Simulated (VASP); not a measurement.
The system is NaSr2.

```
Na Sr
1.0
     4.28054    0.00000    0.00000
    -2.14027    3.70706    0.00000
     0.00000    0.00000    6.01771
Na Sr
1 2
Direct
  0.66667 0.33333 0.93059
  0.00000 0.00000 0.91549
  0.00000 0.00000 0.45909
```

The cell was generated, and may not be a known phase.

- Program: VASP 6.6.1
- Task: relaxation of cell and atoms
- Functional: PBE
- Potentials or basis: VASP PAW PBE potentials, release 64 (Na_pv, Sr_sv)
- Cutoff: 500 eV
- k mesh: 5 × 5 × 3
- Occupations: gaussian, width 0.2 eV
- Spin: no spin polarisation

At the start: pressure 12.9 GPa; volume 31.83 Å³/atom.

**Question.** Where does the relaxation end?

**Answer.** Over 10 steps the energy falls by 879.2 meV/atom and the volume is 75.73 Å³/atom (+137.9 %); space group P3m1 (No. 156, to 0.1 Å) before and after.

The path:
| step | energy change (eV) | largest force (eV/Å) | pressure (GPa) | volume (Å³) |
| --- | --- | --- | --- | --- |
| 1 | 0.0000 | 1.7672 | 12.91 | 95.49 |
| 2 | -1.9372 | 0.4527 | 3.54 | 135.44 |
| 3 | -2.3712 | 0.1219 | 1.55 | 163.13 |
| 4 | -2.5427 | 0.1409 | -0.18 | 229.21 |
| 5 | -2.5607 | 0.1309 | 0.11 | 212.33 |
| 6 | -2.5607 | 0.1270 | 0.16 | 209.37 |
| 7 | -2.6096 | 0.1365 | 0.13 | 213.37 |
| 8 | -2.6304 | 0.1392 | 0.14 | 217.96 |
| 9 | -2.6349 | 0.1024 | 0.07 | 221.57 |
| 10 | -2.6376 | 0.0508 | -0.03 | 227.18 |

Final structure:
```yaml
crystal:
  lattice:
    - [5.74627, 0.00000, 0.00000]
    - [-2.87314, 4.97642, 0.00000]
    - [0.00000, 0.00000, 7.94456]
  atoms:
    - { symbol: Na, position: [0.66667, 0.33333, 0.94080] }
    - { symbol: Sr, position: [0.00000, 0.00000, 0.93277] }
    - { symbol: Sr, position: [0.00000, 0.00000, 0.43162] }
```

Caveat: the volume moved by over 15 % at a fixed basis, so the end points are rough; the relaxation stopped at a loose force limit of 0.08 eV/Å, so its end isn't a converged minimum.

Run time: the PBE cell relaxation behind this (3 atoms in its input) took 3.4 min of wall time on one MPI rank of Intel Xeon 8481C. The command was `mpirun -np 1 vasp_std > vasp.out`. The host was shared with other jobs, which can slow a run.
